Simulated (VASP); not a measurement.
BaS:

```
Ba S
1.0
     4.41238    0.00000    0.00000
    -2.20619    3.82124    0.00000
     0.00000    0.00000    7.75391
Ba S
2 2
Direct
  0.33333 0.66667 0.25000
  0.66667 0.33333 0.75000
  0.00000 0.00000 0.00000
  0.00000 0.00000 0.50000
```

Base run:

* Program: VASP 6.6.1
* Functional: PBE
* Potentials or basis: VASP PAW PBE potentials, release 64 (Ba_sv, S)
* Cutoff: 520 eV
* k mesh: 8 × 8 × 6
* Occupations: gaussian, width 0.05 eV
* Spin: no spin polarisation

Its results: band gap on the k mesh 1.91 eV (least direct gap 2.20 eV); pressure 0.6 GPa.

**Question.** The run is repeated on the same cell with these changes: functional from PBE to LDA; potentials or basis from VASP PAW PBE potentials, release 64 (Ba_sv, S) to VASP PAW LDA potentials, release 64 (Ba_sv, S). What comes out?

**Answer.** Band gap on the k mesh 1.70 eV (least direct gap 1.99 eV); pressure -2.6 GPa.

Caveats: spin-orbit coupling is left out, which moves the levels of the heavy elements.

A k mesh can miss the band edges.

Wall times with 4 atoms in the input: LDA single point, 91 s; PBE single point, 1.7 min. They ran on one MPI rank of Intel Xeon Platinum 8259CL (Skylake/Cascade Lake). Launch command: `mpirun -np 1 vasp_std > vasp.out`. The times give a sense of scale, and aren't a controlled comparison. The hosts were shared with other jobs.
